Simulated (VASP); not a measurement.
A run of VASP 6.6.1 is set up as follows.

INCAR

```
PREC = Accurate
ENCUT = 500
EDIFF = 1E-6
ISMEAR = 0
SIGMA = 0.2
LREAL = F
LASPH = T
NELM = 120
ALGO = Normal
ISIF = 2
LWAVE = F
LCHARG = F
GGA = PE
NBANDS = 28
GGA_COMPAT = F
```

KPOINTS

```
Automatic mesh
0
Gamma
  4 4 4
```

Contents of POSCAR:

```
Si3Ge2
1.0
   -2.4635888787      2.4635888787      3.7702694909
    2.4635888787     -2.4635888787      3.7702694909
    2.4635888787      2.4635888787     -3.7702694909
Si Ge
3 2
Direct
    0.8429654948      0.8429654948      0.0000000000
    0.1570345052      0.1570345052      0.0000000000
    0.5000000000      0.5000000000      0.0000000000
    0.7500000000      0.2500000000      0.5000000000
    0.2500000000      0.7500000000      0.5000000000
```

Potentials or basis: VASP PAW PBE potentials, release 64 (Si, Ge_d).

The run is started by

```bash
$ cat potpaw_PBE.64/Si/POTCAR potpaw_PBE.64/Ge_d/POTCAR > POTCAR
$ mpirun -np 1 vasp_std > vasp.out
```

Estimate the band gap on the k mesh.

zero (bands 20 and 21 overlap by 2.62 eV).

What does it give for the pressure?

-0.1 GPa.

Predict the largest force.

0.074 eV/Å.

Forces in eV/Å, atoms in the order of the input:
```
Si   0.000  0.000  0.074
Si   0.000  0.000 -0.074
Si   0.000  0.000  0.000
Ge   0.000  0.000  0.000
Ge   0.000  0.000  0.000
```

Caveat: the k points lie up to 0.38 Å⁻¹ apart, too coarse for converged energies and pressures of a metal.

Cost: the PBE single point behind this (5 atoms in its input) took 34 s of wall time on one MPI rank of Intel Xeon 8481C. The host was shared with other jobs.
